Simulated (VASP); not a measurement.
# ScAl17N18 (a cell with a defect) in VASP: relaxation of the atoms with PBEsol

Aim: the relaxation of the atoms of ScAl17N18 (a cell with a defect) with PBEsol.

All numbers are computed with VASP 6.6.1; they aren't measurements. Logs are shortened: lines on timing, memory, paths and dates and some standing lists are left out, and cuts for length are marked.

### Step 1. The cell of the first run

The cell holds a defect, 36 atoms: a = 7.343 Å, b = 7.343 Å, c = 7.343 Å, α = 79.00°, β = 79.00°, γ = 79.00°.

### Step 2. Relaxation of the atoms, PBEsol

The input, INCAR:

```
PREC = Accurate
ENCUT = 520
EDIFF = 1E-6
ISMEAR = 0
SIGMA = 0.02
LREAL = Auto
LASPH = T
NELM = 80
ALGO = Normal
ISIF = 2
LWAVE = F
LCHARG = F
GGA = PS
IBRION = 2
NSW = 60
EDIFFG = -0.03
KPAR = 2
NCORE = 2
```

The input, KPOINTS:

```
Automatic mesh
0
Gamma
  2 2 2
  0.5 0.5 0.5
```

The input, POSCAR:

```
ScAl17N18
1.0
    4.6706711409      2.6966132405     -4.9836450386
    0.0000000000     -5.3932264810     -4.9836450386
   -4.6706711409      2.6966132405     -4.9836450386
Sc Al N
1 17 18
Direct
    0.0558815908      0.3892149242      0.0558815908
    0.0558815908      0.0558815908      0.3892149242
    0.3892149242      0.3892149242      0.7225482575
    0.7225482575      0.3892149242      0.3892149242
    0.3892149242      0.0558815908      0.0558815908
    0.0558815908      0.7225482575      0.7225482575
    0.3892149242      0.7225482575      0.3892149242
    0.7225482575      0.0558815908      0.7225482575
    0.7225482575      0.7225482575      0.0558815908
    0.7781038131      0.1114371464      0.1114371464
    0.7781038131      0.7781038131      0.4447704797
    0.1114371464      0.1114371464      0.7781038131
    0.4447704797      0.1114371464      0.4447704797
    0.1114371464      0.7781038131      0.1114371464
    0.7781038131      0.4447704797      0.7781038131
    0.1114371464      0.4447704797      0.4447704797
    0.4447704797      0.7781038131      0.7781038131
    0.4447704797      0.4447704797      0.1114371464
    0.9285628536      0.2618961869      0.9285628536
    0.9285628536      0.9285628536      0.2618961869
    0.2618961869      0.2618961869      0.5952295203
    0.5952295203      0.2618961869      0.2618961869
    0.2618961869      0.9285628536      0.9285628536
    0.9285628536      0.5952295203      0.5952295203
    0.2618961869      0.5952295203      0.2618961869
    0.5952295203      0.9285628536      0.5952295203
    0.5952295203      0.5952295203      0.9285628536
    0.9841184092      0.3174517425      0.3174517425
    0.9841184092      0.9841184092      0.6507850758
    0.3174517425      0.3174517425      0.9841184092
    0.6507850758      0.3174517425      0.6507850758
    0.3174517425      0.9841184092      0.3174517425
    0.9841184092      0.6507850758      0.9841184092
    0.3174517425      0.6507850758      0.6507850758
    0.6507850758      0.9841184092      0.9841184092
    0.6507850758      0.6507850758      0.3174517425
```

Potentials or basis: VASP PAW PBE potentials, release 64 (Sc_sv, Al, N).

Launch:

```sh
cat potpaw_PBE.64/Sc_sv/POTCAR potpaw_PBE.64/Al/POTCAR potpaw_PBE.64/N/POTCAR > POTCAR
mpirun -np 4 vasp_std > vasp.out
```

OUTCAR:

```text
PREC = Accurate
   ENCUT = 520
   EDIFF = 1E-6
   ISMEAR = 0
   LREAL = Auto
   LASPH = T
   NELM = 80
   ISIF = 2
   GGA = PS
   IBRION = 2
   NSW = 60
   EDIFFG = -0.03

 ion  position               nearest neighbor table
   1  0.056  0.389  0.056-  33 1.89  30 1.89  28 1.89  19 1.90  15 3.07  12 3.07  10 3.07  16 3.07
                            18 3.07  14 3.07   6 3.11   9 3.11   3 3.11   4 3.11   2 3.11   5 3.11
   2  0.056  0.056  0.389-  29 1.89  32 1.89  28 1.89  20 1.90  11 3.07  14 3.07  10 3.07  13 3.07
                            16 3.07  12 3.07   8 3.11   6 3.11   7 3.11   4 3.11   5 3.11   1 3.11
   3  0.389  0.389  0.723-  31 1.89  34 1.89  30 1.89  21 1.90  18 3.07  15 3.07  17 3.07  12 3.07
                            13 3.07  16 3.07   4 3.11   7 3.11   1 3.11   5 3.11   6 3.11   8 3.11
   4  0.723  0.389  0.389-  31 1.89  36 1.89  28 1.89  22 1.90  16 3.07  15 3.07  11 3.07  10 3.07
                            13 3.07  18 3.07   3 3.11   7 3.11   1 3.11   2 3.11   8 3.11   9 3.11
   5  0.389  0.056  0.056-  35 1.89  32 1.89  30 1.89  23 1.90  17 3.07  14 3.07  12 3.07  13 3.07
                            18 3.07  10 3.07   8 3.11   9 3.11   3 3.11   7 3.11   2 3.11   1 3.11
   6  0.056  0.723  0.723-  33 1.89  29 1.89  34 1.89  24 1.90  15 3.07  11 3.07  16 3.07  14 3.07
                            17 3.07  12 3.07   9 3.11   8 3.11   1 3.11   2 3.11   7 3.11   3 3.11
   7  0.389  0.723  0.389-  34 1.89  36 1.89  32 1.89  25 1.90  13 3.07  11 3.07  17 3.07  14 3.07
                            18 3.07  16 3.07   3 3.11   4 3.11   6 3.11   9 3.11   2 3.11   5 3.11
   8  0.723  0.056  0.723-  29 1.89  35 1.89  31 1.89  26 1.90  11 3.07  17 3.07  13 3.07  10 3.07
                            12 3.07  15 3.07   2 3.11   5 3.11   6 3.11   9 3.11   4 3.11   3 3.11
   9  0.723  0.723  0.056-  33 1.89  35 1.89  36 1.89  27 1.90  15 3.07  17 3.07  18 3.07  14 3.07
[... 23 lines left out ...]
  23  0.262  0.929  0.929-  17 1.89  14 1.89  12 1.89   5 1.90
  24  0.929  0.595  0.595-  15 1.89  11 1.89  16 1.89   6 1.90
[... 10 lines left out ...]
  35  0.651  0.984  0.984-   5 1.89   8 1.89   9 1.89  10 1.90
  36  0.651  0.651  0.317-   7 1.89   4 1.89   9 1.89  11 1.90

  LATTYP: Found a trigonal (rhomboedric) cell.
 ALAT       =     7.3432696904
 COS(alpha) =     0.1908861811

  Lattice vectors:

 A1 = (   4.6706711409,   2.6966132405,  -4.9836450386)
 A2 = (   0.0000000000,  -5.3932264810,  -4.9836450386)
 A3 = (  -4.6706711409,   2.6966132405,  -4.9836450386)

Analysis of symmetry for initial positions (statically):
=====================================================================
 Subroutine PRICEL returns:
 Original cell was already a primitive cell.

 Routine SETGRP: Setting up the symmetry group for a
 trigonal (rhombohedral) supercell.

 Subroutine GETGRP returns: Found  6 space group operations
 (whereof  2 operations were pure point group operations)
 out of a pool of 12 trial point group operations.

The static configuration has the point symmetry C_1h.
 The point group associated with its full space group is C_3v.

Analysis of symmetry for dynamics (positions and initial velocities):
=====================================================================
 Subroutine PRICEL returns:
 Original cell was already a primitive cell.

 Routine SETGRP: Setting up the symmetry group for a
 trigonal (rhombohedral) supercell.

 Subroutine GETGRP returns: Found  6 space group operations
 (whereof  2 operations were pure point group operations)
 out of a pool of 12 trial point group operations.

The dynamic configuration has the point symmetry C_1h.
 The point group associated with its full space group is C_3v.

 Subroutine INISYM returns: Found  6 space group operations
 (whereof  2 operations are pure point group operations),
 and found     1 'primitive' translations

----------------------------------------------------------------------------------------

                                     Primitive cell

  volume of cell :     376.6139

  direct lattice vectors                    reciprocal lattice vectors
     4.670671141  2.696613241 -4.983645039     0.107050997  0.061805922 -0.066885448
     0.000000000 -5.393226481 -4.983645039     0.000000000 -0.123611843 -0.066885448
    -4.670671141  2.696613241 -4.983645039    -0.107050997  0.061805922 -0.066885448

  length of vectors
     7.343269690  7.343269690  7.343269690     0.140547327  0.140547327  0.140547327

  position of ions in fractional coordinates (direct lattice)
     0.055881591  0.389214924  0.055881591
     0.055881591  0.055881591  0.389214924
     0.389214924  0.389214924  0.722548258
     0.722548258  0.389214924  0.389214924
     0.389214924  0.055881591  0.055881591
[... 103 lines left out ...]
   total plane-waves  NPLWV = 175616
   dimension x,y,z NGX =    56 NGY =   56 NGZ =   56
   dimension x,y,z NGXF=   112 NGYF=  112 NGZF=  112
   ions per type =               1  17  18
   NGX,Y,Z   is equivalent  to a cutoff of  12.68, 12.68, 12.68 a.u.
   NGXF,Y,Z  is equivalent  to a cutoff of  25.36, 25.36, 25.36 a.u.
 SYSTEM =  unknown system
   PREC   = accura    normal or accurate (medium, high low for compatibility)
   ISTART =      0    job   : 0-new  1-cont  2-samecut
   ICHARG =      2    charge: 1-file 2-atom 10-const
   ISPIN  =      1    spin polarized calculation?
   LNONCOLLINEAR =      F non collinear calculations
   LSORBIT =      F    spin-orbit coupling
   LASPH  =      T    aspherical Exc in radial PAW
   ENCUT  =  520.0 eV  38.22 Ry    6.18 a.u.  13.65 13.65 13.65*2*pi/ulx,y,z
   NELM   =     80;   NELMIN=  2; NELMDL= -5     # of ELM steps
   EDIFF  = 0.1E-05   stopping-criterion for ELM
   LREAL  =      T    real-space projection
   EDIFFG = -.3E-01   stopping-criterion for IOM
   NSW    =     60    number of steps for IOM
   IBRION =      2    ionic relax: 0-MD 1-quasi-New 2-CG
   NFREE  =      1    steps in history (QN), initial steepest desc. (CG)
   ISIF   =      2    stress and relaxation
   ISYM   =      2    0-nonsym 1-usesym 2-fastsym
   POTIM  = 0.5000    time-step for ionic-motion
   TEBEG  =    0.0;   TEEND  =   0.0 temperature during run
   PSTRESS=    0.0 pullay stress
   NELECT =     152.0000    total number of electrons
   NUPDOWN=      -1.0000    fix difference up-down
   EMIN   =  10.00;   EMAX   =-10.00  energy-range for DOS
   EFERMI =   0.00;   METHOD = LEGACY
   ISMEAR =     0;   SIGMA  =   0.02  broadening in eV -4-tet -1-fermi 0-gaus
   EFERMI_NEDOS =   21; number of points for ismear=-14 and -15
   IALGO  =     38    algorithm
   IMIX   =      4    mixing-type and parameters
     AMIX     =   0.40;   BMIX     =  1.00
     AMIX_MAG =   1.60;   BMIX_MAG =  1.00
  volume/ion in A,a.u.               =      10.46        70.60
  Fermi-wavevector in a.u.,A,eV,Ry     =   1.209829  2.286245 19.914654  1.463686
  Thomas-Fermi vector in A             =   2.345394
   LORBIT       =      0    0 simple, 1 ext, 2 COOP (PROOUT), +10 PAW based schemes
   GGA     = PS    functional components
   LHFCALC =     F    Hartree Fock is set to
   AEXX    =    0.0000 exact exchange contribution
   IVDW    =     0    specifies the selected vdW correction
   LEPSILON=     F    determine dielectric tensor
   LRPA    =     F    only Hartree local field effects (RPA)
 conjugate gradient relaxation of ions
 non-spin polarized calculation
 Gauss-broadening in eV      SIGMA  =   0.02
  energy-cutoff  :      520.00
  volume of cell :      376.61
 maximum number of plane-waves:     10147
 NGX is ok and might be reduce to    54

--------------------------------------- Ionic step        1  -------------------------------------------

 number of electron     151.9999999 magnetization

 Free energy of the ion-electron system (eV)
  ---------------------------------------------------
  ext. energy  EPLUGINS =         0.00000000
  ---------------------------------------------------
  free energy    TOTEN  =      -283.15571482 eV

  energy without entropy =     -283.15571482  energy(sigma->0) =     -283.15571482

------------------------ aborting loop because EDIFF is reached ----------------------------------------

  FORCE on cell =-STRESS in cart. coord.  units (eV):
  Direction    XX          YY          ZZ          XY          YZ          ZX
  --------------------------------------------------------------------------------------
  -------------------------------------------------------------------------------------
  Total       11.8063790     11.8063790      9.2887963      0.0000000      0.0000000      0.0000000
  in kB       50.2262780     50.2262780     39.5160674      0.0000000      0.0000000      0.0000000
  external PRESSURE =      46.6562078 kB  Pullay stress =       0.0000000 kB
[... 191 lines left out ...]
  FREE ENERGIE OF THE ION-ELECTRON SYSTEM (eV)
  ---------------------------------------------------
  free  energy   TOTEN  =      -284.0337994862 eV

  energy  without entropy=     -284.0337994862  energy(sigma->0) =     -284.03379949

[... ionic steps 4 to 9 ...]

--------------------------------------- Ionic step       10  -------------------------------------------

 number of electron     152.0000004 magnetization

------------------------ aborting loop because EDIFF is reached ----------------------------------------
[... 135 lines left out ...]
--------------------------------------- Ionic step       12  -------------------------------------------

 number of electron     152.0000004 magnetization

 Free energy of the ion-electron system (eV)
  ---------------------------------------------------
  ext. energy  EPLUGINS =         0.00000000
  ---------------------------------------------------
  free energy    TOTEN  =      -284.15085314 eV

  energy without entropy =     -284.15085314  energy(sigma->0) =     -284.15085314

 E-fermi :   5.9615     XC(G=0): -11.1637

 val. band max:        5.7649499175   @ k =  -0.2500   0.2500   0.2500
 cond. band min:      10.5095236917   @ k =  -0.2500   0.2500   0.2500
 fundamental gap:      4.7445737742
 Fermi energy:         5.9614890250

 k-point     1 :       0.2500    0.2500    0.2500
  band No.  band energies     occupation
      1     -40.4742      2.00000
      2     -19.4166      2.00000
      3     -19.4166      2.00000
      4     -19.4002      2.00000
      5      -8.8919      2.00000
      6      -7.8972      2.00000
[... 80 lines left out ...]
     87      12.0724      0.00000
     88      12.0725      0.00000

 k-point     2 :      -0.2500    0.2500    0.2500
  band No.  band energies     occupation
      1     -40.4742      2.00000
      2     -19.4166      2.00000
      3     -19.4166      2.00000
      4     -19.4001      2.00000
      5      -8.7585      2.00000
      6      -8.1859      2.00000
[... 80 lines left out ...]
     87      12.3372      0.00000
     88      12.4237      0.00000
 [bands above 88 left out]

------------------------ aborting loop because EDIFF is reached ----------------------------------------

  FORCE on cell =-STRESS in cart. coord.  units (eV):
  Direction    XX          YY          ZZ          XY          YZ          ZX
  --------------------------------------------------------------------------------------
  -------------------------------------------------------------------------------------
  Total        9.9429677      9.9429677      6.3408200      0.0000000      0.0000000      0.0000000
  in kB       42.2990200     42.2990200     26.9748913      0.0000000      0.0000000      0.0000000
  external PRESSURE =      37.1909771 kB  Pullay stress =       0.0000000 kB
[... 51 lines left out ...]
  FREE ENERGIE OF THE ION-ELECTRON SYSTEM (eV)
  ---------------------------------------------------
  free  energy   TOTEN  =      -284.1508531364 eV

  energy  without entropy=     -284.1508531364  energy(sigma->0) =     -284.15085314

 reached required accuracy - stopping structural energy minimisation
```

It took 6.6 min on 4 MPI ranks of Oxide Virtual Turin-like, shared host; peak memory 0.3 GiB.

What came out:

- Free energy: -284.1509 eV
- Energy gained by relaxing: 27.6 meV/atom
- Ionic steps: 12
- Pressure after relaxing: 3.7 GPa
- Largest force after relaxing: 0.026 eV/Å
- Band gap on the k mesh: 4.74 eV

Forces on the atoms (eV/Å):
```
Sc   0.000  0.000 -0.024
Al  -0.008  0.005  0.000
Al   0.009  0.005  0.000
Al  -0.009  0.005  0.000
Al   0.008  0.005  0.000
Al   0.000 -0.010  0.000
Al   0.000  0.000 -0.016
Al   0.000  0.000  0.025
Al   0.000 -0.010  0.000
Al  -0.003  0.002 -0.010
Al  -0.001 -0.001  0.014
Al   0.003  0.002 -0.010
Al   0.000  0.002  0.014
Al   0.000 -0.006  0.000
Al   0.000 -0.003 -0.010
Al  -0.006  0.003  0.000
Al   0.001 -0.001  0.014
Al   0.006  0.003  0.000
N    0.000  0.000 -0.026
N    0.001  0.005 -0.003
N    0.004 -0.004 -0.003
N   -0.004 -0.004 -0.003
N   -0.001  0.005 -0.003
N    0.005 -0.002 -0.003
N    0.000  0.000  0.002
N    0.000  0.000  0.022
N   -0.005 -0.002 -0.003
N   -0.007  0.004  0.003
N   -0.005 -0.003 -0.010
N    0.007  0.004  0.003
N    0.000  0.006 -0.010
N    0.000 -0.004  0.014
N    0.000 -0.008  0.003
N   -0.004  0.002  0.014
N    0.005 -0.003 -0.010
N    0.004  0.002  0.014
```

Step by step:
| step | energy change (eV) | largest force (eV/Å) | pressure (GPa) |
| --- | --- | --- | --- |
| 1 | 0.0000 | 3.7989 | 4.67 |
| 2 | -0.7438 | 1.3293 | 3.77 |
| 3 | -0.8781 | 0.6910 | 3.81 |
| 4 | -0.9653 | 0.3857 | 3.75 |
| 5 | -0.9769 | 0.1838 | 3.74 |
| 6 | -0.9890 | 0.1249 | 3.72 |
| 7 | -0.9890 | 0.1300 | 3.72 |
| 8 | -0.9928 | 0.0906 | 3.72 |
| 9 | -0.9933 | 0.1002 | 3.72 |
| 10 | -0.9946 | 0.0306 | 3.72 |
| 11 | -0.9946 | 0.0324 | 3.72 |
| 12 | -0.9951 | 0.0257 | 3.72 |

Final structure:
```xyz
36
Lattice="4.6707 2.6966 -4.9836 0.0000 -5.3932 -4.9836 -4.6707 2.6966 -4.9836" Properties=species:S:1:pos:R:3 pbc="T T T"
Sc    0.0000   -1.7977   -2.5406
Al   -1.5741    0.9157   -2.4954
Al   -1.5337    0.9054   -7.4791
Al    1.5337    0.9054   -7.4791
Al    1.5741    0.9157   -2.4954
Al   -3.1078   -1.8211   -7.4791
Al    0.0000   -1.7977   -7.4633
Al    0.0000    3.5955   -7.4968
Al    3.1078   -1.8211   -7.4791
Al    3.1028    1.8041   -4.9581
Al    1.5529   -0.9011   -9.9736
Al   -3.1028    1.8041   -4.9581
Al    0.0000    1.8023   -4.9899
Al    0.0000   -3.6284   -5.0121
Al    0.0000    1.7851   -9.9417
Al   -1.5854   -0.8824   -5.0121
Al   -1.5529   -0.9011   -9.9736
Al    1.5854   -0.8824   -5.0121
N     0.0000    3.5955  -10.4445
N     3.1043   -1.8042  -10.5675
N    -1.5577    0.9103   -5.5838
N     1.5577    0.9103   -5.5838
N    -3.1043   -1.8042  -10.5675
N     1.5465    0.8938  -10.5675
N     0.0000   -1.7977   -5.5387
N     0.0000   -1.7977  -10.5651
N    -1.5465    0.8938  -10.5675
N     2.9947    1.8665   -8.1211
N     1.5639   -0.8948  -13.0373
N    -2.9947    1.8665   -8.1211
N     0.0000    1.7897   -8.0536
N     0.0000   -3.5942   -8.0605
N     0.0000    1.6602  -13.1047
N    -1.5558   -0.8995   -8.0605
N    -1.5639   -0.8948  -13.0373
N     1.5558   -0.8995   -8.0605
```

Levels at points of the mesh, in eV from the valence-band top:
```csv
k point,band 72,band 73,band 74,band 75,band 76,band 77,band 78,band 79,band 80,band 81
"(0.25, 0.25, 0.25)",-0.32,-0.22,-0.22,-0.13,-0.13,4.99,4.99,5.15,5.15,5.24
```

Caveat: the PAW data sets were made with another functional, which shifts forces and pressure a little.
